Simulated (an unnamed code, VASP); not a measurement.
Ir in VASP and in the unnamed code

```xyz
2
Lattice="2.7891 0.0000 0.0000 -1.3945 2.4154 0.0000 0.0000 0.0000 4.3425" Properties=species:S:1:pos:R:3 pbc="T T T"
Ir    1.3945    0.8051    3.2569
Ir    0.0000    1.6103    1.0856
```

Alike in both runs: task single point; functional PBE; k mesh 24 × 24 × 12; occupations gaussian, width 0.15 eV; no spin polarisation.

|  | VASP | unnamed code |
| --- | --- | --- |
| version | VASP 6.6.1 | unnamed code |
| potentials or method | VASP PAW PBE potentials, release 64 (Ir) | scalar-relativistic, plane waves, PAW |
| plane-wave cutoff (eV) | 520 | 420 |
| valence electrons in the cell | 18 | 34 |

The unnamed code gave:

| Property | Result |
| --- | --- |
| gap on the k mesh at the Fermi level (eV) | none |
| pressure (GPa) | -0.5 |
| traceless stress, the component that is largest in VASP (GPa) | 8.91 |

Q: What did VASP give for the same quantities?

A: gap on the k mesh at the Fermi level (eV): none; pressure (GPa): 0.0; traceless stress, the component that is largest in VASP (GPa): 8.90.

A gap of «none» marks a metal or a gap that the smearing closes. The functional is the same, so the differences come from potentials, cutoffs and numerics. VASP's potentials hold 18 valence electrons a cell and the unnamed code's 34, so a difference there can come from the potentials and not from the codes.

Spin-orbit coupling is off throughout.

Time and hardware:

|  | VASP | unnamed code |
| --- | --- | --- |
| wall time | not given | 26 s |
| run on | 1 core | 1 thread |
| processor | Intel Xeon 6975P-C (Granite Rapids) | AMD EPYC (Zen 3) |
| launch command | `mpirun -np 1 vasp_std > vasp.out` | `dft run input.yaml --threads 1 --pin off --max-ram 2560MiB --backend cpu --events-out ev --progress --plain --runs-dir out` |

Each time is that of a single run on a shared host, so it is rough. A run may also have computed things that aren't shown. The unnamed code was a development build. These times show the scale of the cost.
